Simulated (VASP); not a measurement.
# B3Pd (P-3m1) in VASP: notebook, part 2 of 2

VASP 6.6.1.

**3. Relaxation of cell and atoms, PBE**

This run uses another cell than the first one, of 11.39 Å³/atom.

File INCAR:

```
PREC = Accurate ; ENCUT = 500
EDIFF = 1E-7 ; ISMEAR = 0
SIGMA = 0.2 ; LREAL = F
LASPH = T ; NELM = 120
ALGO = Normal ; ISIF = 3
LWAVE = F ; LCHARG = F
GGA = PE ; IBRION = 2
NSW = 36 ; EDIFFG = -0.08
GGA_COMPAT = F ; NELMIN = 4
```

File KPOINTS:

```
regular mesh
0
Gamma
  6 6 5
```

File POSCAR:

```
B3Pd
1.0
    3.6956134800      0.0000000000      0.0000000000
   -1.8478067400      3.2004951600      0.0000000000
    0.0000000000      0.0000000000      3.8515169000
B Pd
3 1
Direct
    0.0000000000      0.0000000000      0.5000000000
    0.3333333300      0.6666666700      0.6139261700
    0.6666666700      0.3333333300      0.3860738300
    0.0000000000      0.0000000000      0.0000000000
```

Potentials or basis: VASP PAW PBE potentials, release 64 (B, Pd).

On the command line:

```
cat potpaw_PBE.64/B/POTCAR potpaw_PBE.64/Pd/POTCAR > POTCAR
mpirun -np 1 vasp_std > vasp.out
```

OUTCAR:

```text
PREC = Accurate
   ENCUT = 500
   EDIFF = 1E-7
   ISMEAR = 0
   LREAL = F
   LASPH = T
   NELM = 120
   ISIF = 3
   GGA = PE
   IBRION = 2
   NSW = 36
   EDIFFG = -0.08
   NELMIN = 4

 ion  position               nearest neighbor table
   1  0.000  0.000  0.500-   4 1.93   4 1.93
   2  0.333  0.667  0.614-   4 2.60   4 2.60   4 2.60
   3  0.667  0.333  0.386-   4 2.60   4 2.60   4 2.60
   4  0.000  0.000  0.000-   1 1.93   1 1.93   3 2.60   2 2.60   3 2.60   2 2.60   3 2.60   2 2.60

  LATTYP: Found a hexagonal cell.
 ALAT       =     3.6956134800
 C/A-ratio  =     1.0421860730

  Lattice vectors:

 A1 = (   3.6956134800,   0.0000000000,   0.0000000000)
 A2 = (  -1.8478067400,   3.2004951600,   0.0000000000)
 A3 = (   0.0000000000,   0.0000000000,   3.8515169000)

Analysis of symmetry for initial positions (statically):
=====================================================================
 Subroutine PRICEL returns:
 Original cell was already a primitive cell.

 Routine SETGRP: Setting up the symmetry group for a
 hexagonal supercell.

 Subroutine GETGRP returns: Found 12 space group operations
 (whereof 12 operations were pure point group operations)
 out of a pool of 24 trial point group operations.

The static configuration has the point symmetry D_3d.

Analysis of symmetry for dynamics (positions and initial velocities):
=====================================================================
 Subroutine PRICEL returns:
 Original cell was already a primitive cell.

 Routine SETGRP: Setting up the symmetry group for a
 hexagonal supercell.

 Subroutine GETGRP returns: Found 12 space group operations
 (whereof 12 operations were pure point group operations)
 out of a pool of 24 trial point group operations.

The dynamic configuration has the point symmetry D_3d.

 Subroutine INISYM returns: Found 12 space group operations
 (whereof 12 operations are pure point group operations),
 and found     1 'primitive' translations

----------------------------------------------------------------------------------------

                                     Primitive cell

  volume of cell :      45.5549

  direct lattice vectors                    reciprocal lattice vectors
     3.695613480  0.000000000  0.000000000     0.270591068  0.156225826  0.000000000
    -1.847806740  3.200495160  0.000000000     0.000000000  0.312451652  0.000000000
     0.000000000  0.000000000  3.851516900     0.000000000  0.000000000  0.259637962

  length of vectors
     3.695613480  3.695613483  3.851516900     0.312451652  0.312451652  0.259637962

  position of ions in fractional coordinates (direct lattice)
     0.000000000  0.000000000  0.500000000
     0.333333330  0.666666670  0.613926170
     0.666666670  0.333333330  0.386073830
     0.000000000  0.000000000  0.000000000

  ion indices of the primitive-cell ions
   primitive index   ion index
                 1           1
                 2           2
[... 53 lines left out ...]
  0.500000 -0.000000  0.400000      6.000000
  0.166667  0.166667  0.400000     12.000000
 [... further k-points ...]
   k-points           NKPTS =     27   k-points in BZ     NKDIM =     27   number of bands    NBANDS=     13
   number of dos      NEDOS =    301   number of ions     NIONS =      4
   total plane-waves  NPLWV =  21952
   dimension x,y,z NGX =    28 NGY =   28 NGZ =   28
   dimension x,y,z NGXF=    56 NGYF=   56 NGZF=   56
   ions per type =               3   1
   NGX,Y,Z   is equivalent  to a cutoff of  12.60, 12.60, 12.09 a.u.
   NGXF,Y,Z  is equivalent  to a cutoff of  25.19, 25.19, 24.17 a.u.
 SYSTEM =  unknown system
   PREC   = accura    normal or accurate (medium, high low for compatibility)
   ISTART =      0    job   : 0-new  1-cont  2-samecut
   ICHARG =      2    charge: 1-file 2-atom 10-const
   ISPIN  =      1    spin polarized calculation?
   LNONCOLLINEAR =      F non collinear calculations
   LSORBIT =      F    spin-orbit coupling
   LASPH  =      T    aspherical Exc in radial PAW
   ENCUT  =  500.0 eV  36.75 Ry    6.06 a.u.   6.74  6.74  7.02*2*pi/ulx,y,z
   NELM   =    120;   NELMIN=  4; NELMDL= -5     # of ELM steps
   EDIFF  = 0.1E-06   stopping-criterion for ELM
   LREAL  =      F    real-space projection
   EDIFFG = -.8E-01   stopping-criterion for IOM
   NSW    =     36    number of steps for IOM
   IBRION =      2    ionic relax: 0-MD 1-quasi-New 2-CG
   NFREE  =      1    steps in history (QN), initial steepest desc. (CG)
   ISIF   =      3    stress and relaxation
   ISYM   =      2    0-nonsym 1-usesym 2-fastsym
   POTIM  = 0.5000    time-step for ionic-motion
   TEBEG  =    0.0;   TEEND  =   0.0 temperature during run
   PSTRESS=    0.0 pullay stress
   NELECT =      19.0000    total number of electrons
   NUPDOWN=      -1.0000    fix difference up-down
   EMIN   =  10.00;   EMAX   =-10.00  energy-range for DOS
   EFERMI =   0.00;   METHOD = LEGACY
   ISMEAR =     0;   SIGMA  =   0.20  broadening in eV -4-tet -1-fermi 0-gaus
   EFERMI_NEDOS =   21; number of points for ismear=-14 and -15
   IALGO  =     38    algorithm
   IMIX   =      4    mixing-type and parameters
     AMIX     =   0.40;   BMIX     =  1.00
     AMIX_MAG =   1.60;   BMIX_MAG =  1.00
  volume/ion in A,a.u.               =      11.39        76.85
  Fermi-wavevector in a.u.,A,eV,Ry     =   1.223153  2.311424 20.355727  1.496104
  Thomas-Fermi vector in A             =   2.358274
   LORBIT       =      0    0 simple, 1 ext, 2 COOP (PROOUT), +10 PAW based schemes
   GGA     = PE    functional components
   LHFCALC =     F    Hartree Fock is set to
   AEXX    =    0.0000 exact exchange contribution
   IVDW    =     0    specifies the selected vdW correction
   LEPSILON=     F    determine dielectric tensor
   LRPA    =     F    only Hartree local field effects (RPA)
 conjugate gradient relaxation of ions
 non-spin polarized calculation
 Gauss-broadening in eV      SIGMA  =   0.20
  energy-cutoff  :      500.00
  volume of cell :       45.55
 maximum number of plane-waves:      1170
 NGX is ok and might be reduce to    28

--------------------------------------- Ionic step        1  -------------------------------------------

 number of electron      19.0000001 magnetization

 Free energy of the ion-electron system (eV)
  ---------------------------------------------------
  ext. energy  EPLUGINS =         0.00000000
  ---------------------------------------------------
  free energy    TOTEN  =       -19.78527764 eV

  energy without entropy =      -19.76111526  energy(sigma->0) =      -19.77319645

------------------------ aborting loop because EDIFF is reached ----------------------------------------

  FORCE on cell =-STRESS in cart. coord.  units (eV):
  Direction    XX          YY          ZZ          XY          YZ          ZX
  --------------------------------------------------------------------------------------
  -------------------------------------------------------------------------------------
  Total      -11.0616974    -11.0616975     11.3614865      0.0000000      0.0000000      0.0000000
  in kB     -389.0423075   -389.0423084    399.5859531      0.0000000      0.0000000      0.0000000
  external PRESSURE =    -126.1662209 kB  Pullay stress =       0.0000000 kB
[... 63 lines left out ...]
--------------------------------------- Ionic step        3  -------------------------------------------

 number of electron      19.0000000 magnetization

 E-fermi :  10.1821     XC(G=0): -12.9716

 val. band max:       10.1213913425   @ k =   0.0000   0.1667   0.4000
 cond. band min:      10.2300891874   @ k =   0.3333   0.3333   0.4000
 fundamental gap:      0.1086978449
 Fermi energy:        10.1820834644

 k-point     1 :       0.0000    0.0000    0.0000
  band No.  band energies     occupation
      1      -7.0860      2.00000
      2       1.2409      2.00000
      3       3.3430      2.00000
      4       6.2463      2.00000
      5       6.4917      2.00000
      6       6.4917      2.00000
      7       7.6629      2.00000
      8       7.6629      2.00000
      9       8.9627      2.00000
     10       8.9627      2.00000
     11      10.9654      0.00000
     12      10.9654      0.00000
     13      16.8251      0.00000
[... 595 lines left out ...]
--------------------------------------- Ionic step        9  -------------------------------------------

 number of electron      19.0000005 magnetization

 Free energy of the ion-electron system (eV)
  ---------------------------------------------------
  ext. energy  EPLUGINS =         0.00000000
  ---------------------------------------------------
  free energy    TOTEN  =       -24.63071075 eV

  energy without entropy =      -24.60367842  energy(sigma->0) =      -24.61719458

 E-fermi :   9.6342     XC(G=0): -12.8096

 val. band max:        9.6055175417   @ k =   0.3333   0.1667   0.0000
 cond. band min:       9.6751941379   @ k =   0.5000  -0.0000   0.4000
 fundamental gap:      0.0696765962
 Fermi energy:         9.6341619978

 k-point     1 :       0.0000    0.0000    0.0000
  band No.  band energies     occupation
      1      -6.5063      2.00000
      2       1.4188      2.00000
      3       2.8717      2.00000
      4       5.7691      2.00000
      5       5.7691      2.00000
      6       6.1491      2.00000
      7       6.7529      2.00000
      8       6.7529      2.00000
      9       8.8434      2.00000
     10       8.8434      2.00000
     11      11.1429      0.00000
     12      11.1429      0.00000
     13      15.6634      0.00000
[... 399 lines left out ...]
  FREE ENERGIE OF THE ION-ELECTRON SYSTEM (eV)
  ---------------------------------------------------
  free  energy   TOTEN  =       -24.6307107474 eV

  energy  without entropy=      -24.6036784212  energy(sigma->0) =      -24.61719458

 reached required accuracy - stopping structural energy minimisation
```

CONTCAR:

```text
B3Pd
   1.00000000000000
     2.8855263278885901    0.0000000000000000    0.0000000000000000
    -1.4427631639442950    2.4989391044723481   -0.0000000000000000
    -0.0000000000000000    0.0000000000000001    4.6809827982806809
  B               Pd
     3     1
Direct
     1.0000000000000000    0.0000000000000000    0.5000000000000000
     0.3333333300000021    0.6666666699999979    0.6335303883976736
     0.6666666699999979    0.3333333300000021    0.3664696116023263
     1.0000000000000000    1.0000000000000000    1.0000000000000000

  0.00000000E+00  0.00000000E+00  0.00000000E+00
  0.00000000E+00  0.00000000E+00  0.00000000E+00
  0.00000000E+00  0.00000000E+00  0.00000000E+00
  0.00000000E+00  0.00000000E+00  0.00000000E+00
```

It took 1.8 min on 1 thread of Intel Xeon 8481C, shared host; peak memory 0.18 GiB.

Results:

```
Free energy                           : -24.6307 eV
Relaxed volume                        : 8.44 Å³/atom
Relaxed cell                          : a = 2.886 Å, b = 2.886 Å, c = 4.681 Å, α = 90.00°, β = 90.00°, γ = 120.00°
Space group after relaxing (to 0.1 Å) : P-3m1 (No. 164)
Energy gained by relaxing             : 1211.4 meV/atom
Ionic steps                           : 9
Pressure after relaxing               : 1.0 GPa
Largest force after relaxing          : 0.071 eV/Å
Band gap on the k mesh                : zero (an odd number of electrons rules out a gap without spin polarisation)
```

Forces in eV/Å, atoms in the order of the input:
```
B    0.000  0.000  0.000
B    0.000  0.000  0.071
B    0.000  0.000 -0.071
Pd   0.000  0.000  0.000
```

Stress tensor (GPa, compression positive):
```
1.08 0.00 0.00
0.00 1.08 0.00
0.00 0.00 0.89
```

The path:
```csv
step,energy change (eV),largest force (eV/Å),pressure (GPa),volume (Å³)
1,0.0000,0.0387,-12.62,45.55
2,-3.6462,0.6854,-20.17,38.90
3,-4.5625,1.3454,15.63,32.46
4,-4.7156,1.0777,-3.87,34.70
5,-4.7347,1.1547,0.04,34.16
6,-4.7322,1.1969,2.04,33.91
7,-4.8211,0.2642,-1.27,34.19
8,-4.8223,0.1716,-1.59,34.22
9,-4.8454,0.0706,1.02,33.75
```

Final structure:
```
CELL_PARAMETERS angstrom
2.88553 0.00000 0.00000
-1.44276 2.49894 0.00000
0.00000 0.00000 4.68098
ATOMIC_POSITIONS crystal
B 0.00000 0.00000 0.50000
B 0.33333 0.66667 0.63353
B 0.66667 0.33333 0.36647
Pd 0.00000 0.00000 0.00000
```

Caveat: the volume moved by over 15 % at a fixed basis, so the end points are rough; an odd number of electrons without spin polarisation forces a metal; a magnetic or distorted state may lie lower; the relaxation stopped at a loose force limit of 0.08 eV/Å, so its end isn't a converged minimum.

**4. Single point, PBE, collinear spin**

This run uses another cell than the first one, of 8.47 Å³/atom.

File INCAR:

```
SYSTEM = B3Pd
PREC = Accurate
ENCUT = 500
EDIFF = 1E-6
ISMEAR = 0
SIGMA = 0.1
LREAL = .FALSE.
LASPH = .TRUE.
NELM = 200
ALGO = Normal
ISIF = 2
LWAVE = .FALSE.
LCHARG = .FALSE.
ISPIN = 2
MAGMOM = 0 0 0 1
LORBIT = 11
LMAXMIX = 4
GGA = PE
NBANDS = 22
GGA_COMPAT = .FALSE.
```

File KPOINTS:

```
regular mesh
0
G
  6 6 4
  0 0 0
```

File POSCAR:

```
B3Pd
1.0
    2.8899493926      0.0000000000      0.0000000000
   -1.4449746963      2.5027695896      0.0000000000
    0.0000000000      0.0000000000      4.6829116069
B Pd
3 1
Direct
    0.0000000000      0.0000000000      0.5000000000
    0.3333333333      0.6666666667      0.6347259789
    0.6666666667      0.3333333333      0.3652740211
    0.0000000000      0.0000000000      0.0000000000
```

On the command line:

```
cat potpaw_PBE.64/B/POTCAR potpaw_PBE.64/Pd/POTCAR > POTCAR
mpirun -np 1 vasp_std > vasp.out
```

Wall time 30 s (1 thread of Intel Xeon (Emerald Rapids), shared host); peak memory 0.18 GiB.

The run converged. Its results:

```
Free energy                                           : -24.5788 eV
Pressure                                              : 0.6 GPa
Largest force                                         : 0.129 eV/Å
Net moment                                            : 0.00 μB per cell
Valence electrons inside the program's atomic spheres : B 2.11, 1.79 (each value once); Pd 9.67
```

Forces in eV/Å, atoms in the order of the input:
```
B    0.000  0.000  0.000
B    0.000  0.000 -0.129
B    0.000  0.000  0.129
Pd   0.000  0.000  0.000
```

Stress tensor (GPa, compression positive):
```
0.80 0.00 0.00
0.00 0.80 0.00
0.00 0.00 0.34
```

Levels at points of the mesh, in eV from the Fermi level:
Spin up:
```tsv
k point	band 6	band 7	band 8	band 9	band 10	band 11	band 12	band 13
(0.00, 0.00, 0.00)	-3.43	-2.84	-2.84	-0.70	-0.70	1.61	1.61	6.02
(0.50, 0.00, 0.00)	-4.37	-3.56	-2.31	-1.42	-0.93	2.42	2.92	5.88
(0.00, 0.00, 0.50)	-3.19	-3.19	-1.19	0.39	0.39	0.97	0.97	5.04
(0.50, 0.00, 0.50)	-4.36	-4.30	-1.85	-1.41	0.21	2.58	4.08	5.52
```
Spin down:
```
           k point  band 6  band 7  band 8  band 9  band 10  band 11  band 12  band 13
(0.00, 0.00, 0.00)   -3.43   -2.84   -2.84   -0.70    -0.70     1.61     1.61     6.02
(0.50, 0.00, 0.00)   -4.37   -3.56   -2.31   -1.42    -0.93     2.42     2.92     5.88
(0.00, 0.00, 0.50)   -3.19   -3.19   -1.19    0.39     0.39     0.97     0.97     5.04
(0.50, 0.00, 0.50)   -4.36   -4.30   -1.85   -1.41     0.21     2.58     4.08     5.52
```

Caveat: the k points lie up to 0.42 Å⁻¹ apart.

**5. Summary**

```tsv
task	spin	cell	k mesh	smearing	gap on the mesh (eV)	pressure (GPa)	largest force (eV/Å)
single point	off	a = 2.862, b = 2.862, c = 4.635 Å, angles 90.0, 90.0, 120.0°, 4 atoms, atomic positions A	12 × 12 × 8	gaussian 0.1 eV	none	7.9	-
relaxation of cell and atoms	off	relaxed from a = 3.696, b = 3.696, c = 3.852 Å, angles 90.0, 90.0, 120.0°, 4 atoms, atomic positions B	6 × 6 × 5	gaussian 0.2 eV	none	1.0	0.07
single point	collinear	a = 2.890, b = 2.890, c = 4.683 Å, angles 90.0, 90.0, 120.0°, 4 atoms, atomic positions C	6 × 6 × 4	gaussian 0.1 eV	none	0.6	0.13
```

Alike in all rows: level PBE; potentials or basis VASP PAW PBE potentials, release 64 (B, Pd); cutoff (eV) 500.

Caveats: some runs use coarse meshes; an odd number of electrons without spin polarisation forces a metal (at least some runs); a magnetic or distorted state may lie lower (at least some runs); the cell stands under pressure (at least some runs); the volume moved by over 15 % at a fixed basis, so the end points are rough (at least some runs); the relaxation stopped at a loose force limit of 0.08 eV/Å, so its end isn't a converged minimum (at least some runs).

Total energies depend on the potentials used, so only differences within one code and one set of settings carry meaning.

The gap in the log of VASP goes by the Fermi energy; the results here count the filled bands.